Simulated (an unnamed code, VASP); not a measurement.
## Te5Pd in VASP and in the unnamed code

File INCAR:

```
  PREC = Accurate
  ENCUT = 600
  EDIFF = 1E-6
  ISMEAR = 0
  SIGMA = 0.1
  LREAL = False
  LASPH = True
  NELM = 100
  ALGO = Normal
  ISIF = 3
  LWAVE = False
  LCHARG = False
  GGA = PE
  IBRION = 2
  NSW = 90
  EDIFFG = -0.04
```

Contents of KPOINTS:

```
regular mesh
0
Gamma
  4 4 4
```

Contents of POSCAR:

```
Te5Pd
1.0
    5.8348916600      0.0000000000      0.0000000000
    0.0000000000      5.8348916600      0.0000000000
    0.0000000000      0.0000000000      5.8348916600
Te Pd
5 1
Direct
    0.7608211500      0.7608211500      0.7608211500
    0.2391788500      0.2391788500      0.7608211500
    0.2391788500      0.7608211500      0.2391788500
    0.7608211500      0.2391788500      0.2391788500
    0.5000000000      0.5000000000      0.5000000000
    0.0000000000      0.0000000000      0.0000000000
```

Input for the unnamed code:

```yaml
crystal:
  lattice:
    - [5.83489166, 0.0, 0.0]
    - [0.0, 5.83489166, 0.0]
    - [0.0, 0.0, 5.83489166]
  atoms:
    - { symbol: Te, position: [0.76082115, 0.76082115, 0.76082115] }
    - { symbol: Te, position: [0.23917885, 0.23917885, 0.76082115] }
    - { symbol: Te, position: [0.23917885, 0.76082115, 0.23917885] }
    - { symbol: Te, position: [0.76082115, 0.23917885, 0.23917885] }
    - { symbol: Te, position: [0.5, 0.5, 0.5] }
    - { symbol: Pd, position: [0.0, 0.0, 0.0] }
basis:
  ecutwfc: 420
kpoints:
  mp_grid: { grid: [4, 4, 4] }
hamiltonian:
  xc: pbe
scf:
  occupations: { method: gaussian, width: 0.1 }
  lower_state_search: "off"
output:
  forces: true
  stress: true
  eigenvalues: true
relax:
  adjacent_minimum: "off"
  f_tol: 0.04
  max_steps: 70
  cell: { stress_tol: 0.4 }
```

Alike in both runs: task relaxation of cell and atoms; functional PBE; k mesh 4 × 4 × 4; occupations gaussian, width 0.1 eV; no spin polarisation.

|  | VASP | unnamed code |
| --- | --- | --- |
| version | VASP 6.6.1 | unnamed code |
| potentials or method | VASP PAW PBE potentials, release 64 (Te, Pd), cutoff 600 eV | scalar-relativistic, plane waves, PAW |
| valence electrons in the cell | 40 | 98 |

The unnamed code gave:

| Item | Value |
| --- | --- |
| gap on the k mesh at the Fermi level, each at its own relaxed structure (eV) | none |
| relaxed volume (Å³/atom) | 40.84 |
| relaxed length of the cell vector where the two differ most in proportion (Å) | 6.258 |

**Question.** What did VASP give for the same quantities?

**Answer.** gap on the k mesh at the Fermi level, each at its own relaxed structure (eV): none; relaxed volume (Å³/atom): 40.85; relaxed length of the cell vector where the two differ most in proportion (Å): 6.258.

A gap of «none» marks a metal or a gap that the smearing closes. VASP's potentials hold 40 valence electrons a cell and the unnamed code's 98, so a difference there can come from the potentials and not from the codes.

Neither program's run includes spin-orbit coupling. Noted on VASP's run: the volume moved by over 15 %.

Time and hardware:

|  | VASP | unnamed code |
| --- | --- | --- |
| wall time | not given | 98 s |
| run on | 1 core | 1 thread |
| processor | Intel Xeon 6975P-C (Granite Rapids) | Intel Xeon at 2.5 GHz (Skylake/Cascade Lake) |
| launch command | `mpirun -np 1 vasp_std > vasp.out` | `dft run input.yaml --threads 1 --pin off --max-ram 2560MiB --backend cpu --events-out ev --progress --plain --runs-dir out` |

Each time is that of a single run on a shared host, so it is rough. The unnamed code's time covers its whole relaxation, of 5 steps. The unnamed code was a development build. These times show the scale of the cost.
